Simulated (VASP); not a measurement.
Set up this calculation in VASP 6.6.1, as the native input.

```yaml
Task: single point
Functional: PBE
Potentials_or_basis: VASP PAW PBE potentials, release 64 (Si, N)
Cutoff: 520 eV
k_mesh: 6 × 6 × 6
Occupations: gaussian, width 0.1 eV
Spin: no spin polarisation
Dipole_correction: no
Further_INCAR_settings: LREAL = Auto; ALGO = Normal; EDIFF = 1e-06; NBANDS = 47
```

The structure of Si7N lies in POSCAR:

```
Si7N
1.0
    3.5983217959      2.0774920575      6.4801084160
   -3.5983217959      2.0774920575      6.4801084160
    0.0000000000     -4.1549841150      6.4801084161
Si N
14 2
Direct
    0.4394146817      0.4394146817      0.4394146817
    0.5605853183      0.5605853183      0.5605853183
    0.4370318425      0.9439686300      0.4370318425
    0.5629681575      0.0560313700      0.5629681575
    0.5629681575      0.5629681575      0.0560313700
    0.4370318425      0.4370318425      0.9439686300
    0.9609626460      0.9609626460      0.4000735537
    0.4000735537      0.9609626460      0.9609626460
    0.9609626460      0.4000735537      0.9609626460
    0.5999264463      0.0390373540      0.0390373540
    0.0390373540      0.0390373540      0.5999264463
    0.0390373540      0.5999264463      0.0390373540
    0.9439686300      0.4370318425      0.4370318425
    0.0560313700      0.5629681575      0.5629681575
    0.0948857577      0.0948857577      0.0948857577
    0.9051142423      0.9051142423      0.9051142423
```

The input as run:

INCAR

```
ALGO     = Normal         # electronic algorithm
EDIFF    = 1E-6           # SCF threshold, eV
ENCUT    = 520            # plane-wave cutoff, eV
GGA      = PE             # functional
ISIF     = 2              # what is computed and relaxed
ISMEAR   = 0              # smearing method
LASPH    = True           # aspherical terms in the spheres
LCHARG   = False          # write CHGCAR
LREAL    = Auto         
LWAVE    = False          # write WAVECAR
NBANDS   = 47             # bands
NELM     = 100            # most SCF steps
PREC     = Accurate       # precision mode
SIGMA    = 0.1            # smearing width, eV
```

KPOINTS

```
k-points
0
Gamma
  6 6 6
```

Potentials or basis: VASP PAW PBE potentials, release 64 (Si, N).

Command:

```bash
$ cat potpaw_PBE.64/Si/POTCAR potpaw_PBE.64/N/POTCAR > POTCAR
$ mpirun -np 1 vasp_std > vasp.out
```

It gave:

| Item | Value |
| --- | --- |
| Pressure | -0.1 GPa |
| Largest force | 0.010 eV/Å |
| Band gap on the k mesh | zero (bands 33 and 34 overlap by 0.77 eV) |

It took 11 min on 1 thread of AMD EPYC 9R45 96-Core Processor (Zen 5) (shared host), peak memory 0.58 GiB.
